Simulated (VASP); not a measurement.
## Be: single point with PBEsol

Crystal: Be.

```xyz
1
Lattice="2.1730 0.0000 0.0000 0.0000 2.1730 0.0000 0.0000 0.0000 2.1730" Properties=species:S:1:pos:R:3 pbc="T T T"
Be    0.0000    0.0000    0.0000
```

```
Program                : VASP 6.6.1
Task                   : single point
Functional             : PBEsol
Potentials or basis    : VASP PAW PBE potentials, release 64 (Be)
Cutoff                 : 600 eV
k mesh                 : 15 × 15 × 15
Occupations            : fermi-dirac, width 0.05 eV
Spin                   : no spin polarisation
Dipole correction      : no
Further INCAR settings : ALGO = Normal; EDIFF = 1e-06; NBANDS = 7
```

| Item | Value |
| --- | --- |
| Pressure | -0.6 GPa |
| Band gap on the k mesh | zero (band 1 reaches 9.66 eV, above the bottom of band 2 at 3.28 eV) |

Levels at points of the mesh, in eV from the Fermi level:
```csv
k point,band 1,band 2,band 3,band 4,band 5
"(0.00, 0.00, 0.00)",-9.72,13.51,13.51,13.51,19.17
```

Wall time 9.4 s on 1 thread of Intel(R) Xeon(R) Platinum 8259CL CPU @ 2.50GHz (Skylake/Cascade Lake), on a shared host, peak memory 0.12 GiB.

Caveat: the PAW data sets were made with another functional, which shifts forces and pressure a little.
